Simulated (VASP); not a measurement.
Input of a VASP 6.6.1 run:

POSCAR

```
HfO2
1.0
    0.0000000000      2.5291823190      2.5291823190
    2.5291823190      0.0000000000      2.5291823190
    2.5291823190      2.5291823190      0.0000000000
Hf O
1 2
Direct
    0.0000000000      0.0000000000      0.0000000000
    0.2500000000      0.2500000000      0.2500000000
    0.7500000000      0.7500000000      0.7500000000
```

INCAR.step1

```
SYSTEM = HfO2
PREC = Accurate
ENCUT = 660
ISMEAR = 0
SIGMA = 0.01
LREAL = .FALSE.
LASPH = .TRUE.
NELM = 120
NBANDS = 18
GGA = PE
ALGO = Normal
EDIFF = 1E-5
LWAVE = .TRUE.
LCHARG = .FALSE.
GGA_COMPAT = .FALSE.
```

File INCAR.step2:

```
SYSTEM = HfO2
PREC = Accurate
ENCUT = 660
EDIFF = 1E-6
ISMEAR = 0
SIGMA = 0.01
LREAL = .FALSE.
LASPH = .TRUE.
NELM = 120
ALGO = Normal
ISIF = 2
LWAVE = .FALSE.
LCHARG = .FALSE.
METAGGA = R2SCAN
LMIXTAU = .TRUE.
NBANDS = 18
ISTART = 1
GGA_COMPAT = .FALSE.
```

Contents of KPOINTS:

```
regular mesh
0
G
  6 6 6
  0 0 0
```

Potentials or basis: VASP PAW PBE potentials, release 64 (Hf_pv, O).

The run is started by

```sh
$ cat potpaw_PBE.64/Hf_pv/POTCAR potpaw_PBE.64/O/POTCAR > POTCAR
$ cp INCAR.step1 INCAR
$ mpirun -np 1 vasp_std > vasp.out
$ cp INCAR.step2 INCAR
$ mpirun -np 1 vasp_std > vasp.out
```

**Question.** Estimate the band gap on the k mesh.

**Answer.** 4.32 eV.

**Question.** Estimate the pressure.

**Answer.** -4.3 GPa.

Caveat: the cell stands under tension; the PAW data sets were made with another functional, which shifts forces and pressure a little; spin-orbit coupling is left out, which moves the levels of the heavy elements. r2SCAN opens gaps a little over a GGA but as a rule still falls short of measured ones.

The r2SCAN single point behind this (3 atoms in its input) needed 85 s on one MPI rank of Intel Xeon 8481C. The host was shared with other jobs, which can slow a run.
